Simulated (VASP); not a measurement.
A run of VASP 6.6.1 is set up as follows.

The input INCAR:

```
SYSTEM = Gd
  ALGO = Normal
  EDIFF = 1E-6
  EDIFFG = -0.005
  ENCUT = 600
  GGA = PE
  IBRION = 2
  ISIF = 3
  ISMEAR = -1
  ISPIN = 2
  LASPH = .True.
  LCHARG = .False.
  LMAXMIX = 6
  LORBIT = 11
  LREAL = .False.
  LWAVE = .False.
  MAGMOM = 7
  NELM = 150
  NSW = 60
  PREC = Accurate
  PSTRESS = 360.0
  SIGMA = 0.05
```

KPOINTS

```
k-points
0
Gamma
  16 16 16
  0 0 0
```

POSCAR

```
Gd
1.0
   -1.7046995684      1.7046995684      1.7046995684
    1.7046995684     -1.7046995684      1.7046995684
    1.7046995684      1.7046995684     -1.7046995684
Gd
1
Direct
    0.0000000000      0.0000000000      0.0000000000
```

Potentials or basis: VASP PAW PBE potentials, release 64 (Gd).

Launch:

```bash
$ cat potpaw_PBE.64/Gd/POTCAR > POTCAR
$ mpirun -np 1 vasp_std > vasp.out
```

Question: Estimate the relaxed volume.

Answer: 20.36 Å³/atom.

Question: Predict the net moment.

Answer: 7.49 μB per cell.

Question: What does it give for the relaxed cell?

Answer: a = 2.979 Å, b = 2.979 Å, c = 2.979 Å, α = 109.47°, β = 109.47°, γ = 109.47°.

Question: What does it give for the space group after relaxing (to 0.1 Å)?

Answer: Im-3m (No. 229).

Final structure:
```cif
data_structure
_symmetry_space_group_name_H-M 'P 1'
_symmetry_Int_Tables_number 1
_cell_length_a 2.9795
_cell_length_b 2.9795
_cell_length_c 2.9795
_cell_angle_alpha 109.471
_cell_angle_beta 109.471
_cell_angle_gamma 109.471
_cell_volume 20.36
loop_
_atom_site_label
_atom_site_type_symbol
_atom_site_fract_x
_atom_site_fract_y
_atom_site_fract_z
_atom_site_occupancy
Gd1 Gd 0.00000 0.00000 0.00000 1
```

Caveat: the cell is relaxed towards a set pressure, so the run minimises the enthalpy, not the energy; semilocal functionals describe open f shells poorly, which spoils levels, moments and volumes. The state reached can hang on the start; a lower one may exist.

Cost: the PBE cell relaxation behind this took 6.7 min of wall time on one MPI rank of Intel Xeon Platinum 8488C (Sapphire Rapids). The host was shared with other jobs, which can slow a run.
